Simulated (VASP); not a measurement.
Set up this calculation in VASP 6.6.1, as the native input.

| Property | Result |
| --- | --- |
| Task | single point |
| Functional | revPBE |
| Potentials or basis | VASP PAW PBE potentials, release 64 (Fe) |
| Cutoff | 600 eV |
| k mesh | 11 × 11 × 11 |
| Occupations | fermi-dirac, width 0.1 eV |
| Spin | no spin polarisation |
| Dipole correction | no |
| Further INCAR settings | ALGO = Normal; EDIFF = 1e-06; NBANDS = 15 |

The structure of Fe lies in POSCAR:

```
Fe
1.0
    0.0000000000      2.4526971635      2.4526971635
    2.4526971635      0.0000000000      2.4526971635
    2.4526971635      2.4526971635      0.0000000000
Fe
2
Direct
    0.1250000000      0.1250000000      0.1250000000
    0.8750000000      0.8750000000      0.8750000000
```

One way to write it, as run:

INCAR

```
ALGO = Normal ; EDIFF = 1E-6
ENCUT = 600 ; GGA = RE
GGA_COMPAT = False ; ISIF = 2
ISMEAR = -1 ; LASPH = True
LCHARG = True ; LELF = True
LREAL = False ; LVHAR = True
LWAVE = False ; NBANDS = 15
NELM = 120 ; PREC = Accurate
SIGMA = 0.1
```

KPOINTS

```
k-points
0
Gamma
  11 11 11
```

Potentials or basis: VASP PAW PBE potentials, release 64 (Fe).

The run is started by

```bash
$ cat potpaw_PBE.64/Fe/POTCAR > POTCAR
$ mpirun -np 1 vasp_std > vasp.out
```

It gave:

- Pressure: -1.4 GPa
- Band gap on the k mesh: zero (band 8 reaches 3.77 eV, above the bottom of band 9 at 3.14 eV)

Caveat: the PAW data sets were made with another functional, which shifts forces and pressure a little; the run has no spin polarisation.

Wall time 41 s on 1 thread of AMD EPYC 7R43 64-Core Processor (Zen 3) (shared host), peak memory 0.13 GiB.
